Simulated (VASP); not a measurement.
Write the native input for VASP 6.6.1 that does the following.

| Property | Result |
| --- | --- |
| Task | electric field gradients |
| Functional | PBE |
| Potentials or basis | VASP PAW PBE potentials, release 64 (Rb_sv) |
| Cutoff | 520 eV |
| k mesh | 10 × 10 × 10 |
| Occupations | fermi-dirac, width 0.08 eV |
| Spin | no spin polarisation |
| Dipole correction | no |
| Further INCAR settings | ALGO = Normal; EDIFF = 1e-08; NBANDS = 10 |

The structure of Rb lies in POSCAR:

```
Rb
1.0
    4.6246684157      0.0000000000      0.0000000000
    0.0000000000      4.6246684157      0.0000000000
    0.0000000000      0.0000000000      4.6246684157
Rb
1
Direct
    0.0000000000      0.0000000000      0.0000000000
```

This isn't the form of Rb at room conditions, which is bcc.

These files were run (other wordings do the same):

INCAR

```
SYSTEM = Rb
  PREC = Accurate
  ENCUT = 520
  EDIFF = 1E-8
  ISMEAR = -1
  SIGMA = 0.08
  LREAL = .False.
  LASPH = .True.
  NELM = 60
  ALGO = Normal
  ISIF = 2
  LWAVE = .False.
  LCHARG = .False.
  GGA = PE
  LEFG = .True.
  NBANDS = 10
```

KPOINTS

```
Automatic mesh
0
Gamma
  10 10 10
  0 0 0
```

Potentials or basis: VASP PAW PBE potentials, release 64 (Rb_sv).

Launch:

```console
$ cat potpaw_PBE.64/Rb_sv/POTCAR > POTCAR
$ mpirun -np 1 vasp_std > vasp.out
```

It gave:

- Pressure: 0.0 GPa
- Band gap on the k mesh: zero (an odd number of electrons rules out a gap without spin polarisation)
- Largest electric field gradient by atom: under 0.05 V/Å² on every atom

Wall time 59 s on 1 thread of Intel Xeon 8259CL (shared host), peak memory 0.22 GiB.
